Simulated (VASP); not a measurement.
A run of VASP 6.6.1 is set up as follows.

The input INCAR:

```
SYSTEM = BaHfRe3B
PREC = Accurate
ENCUT = 600
EDIFF = 1E-6
ISMEAR = 0
SIGMA = 0.1
LREAL = .FALSE.
LASPH = .TRUE.
NELM = 60
ALGO = Fast
ISIF = 3
LWAVE = .FALSE.
LCHARG = .FALSE.
GGA = PE
IBRION = 2
NSW = 100
EDIFFG = -0.01
```

The input KPOINTS:

```
regular mesh
0
G
  8 8 6
  0 0 0
```

The input POSCAR:

```
BaHfRe3B
1.0
    4.2408210934      0.0000000000      0.0000000000
    0.0000000000      4.2408210934      0.0000000000
    0.0000000000      0.0000000000      6.4459932236
Ba Hf Re B
1 1 3 1
Direct
    0.0000000000      0.0000000000      0.5390934828
    0.5000000000      0.5000000000      0.2723625178
    0.0000000000      0.5000000000      0.9852493223
    0.5000000000      0.0000000000      0.9852493223
    0.5000000000      0.5000000000      0.7588729056
    0.0000000000      0.0000000000      0.0695894693
```

Potentials or basis: VASP PAW PBE potentials, release 64 (Ba_sv, Hf_pv, Re, B).

Launch:

```console
$ cat potpaw_PBE.64/Ba_sv/POTCAR potpaw_PBE.64/Hf_pv/POTCAR potpaw_PBE.64/Re/POTCAR potpaw_PBE.64/B/POTCAR > POTCAR
$ mpirun -np 1 vasp_std > vasp.out
```

Q: Predict the space group after relaxing (to 0.1 Å).

A: P4mm (No. 99).

Q: What does it give for the relaxed volume?

A: 19.49 Å³/atom.

Q: What does it give for the band gap on the k mesh?

A: Zero (bands 22 and 23 overlap by 0.34 eV).

Q: Predict the relaxed cell.

A: a = 4.256 Å, b = 4.256 Å, c = 6.454 Å, α = 90.00°, β = 90.00°, γ = 90.00°.

Forces in eV/Å, atoms in the order of the input:
```
Ba   0.000  0.000 -0.002
Hf   0.000  0.000  0.007
Re   0.000  0.000 -0.002
Re   0.000  0.000 -0.002
Re   0.000  0.000 -0.001
B    0.000  0.000  0.000
```

Caveat: spin-orbit coupling is left out, which moves the levels of the heavy elements.

The PBE cell relaxation behind this (6 atoms in its input) needed 18 min of wall time on one MPI rank of Intel Xeon 6975P-C (Granite Rapids). The host was shared with other jobs.
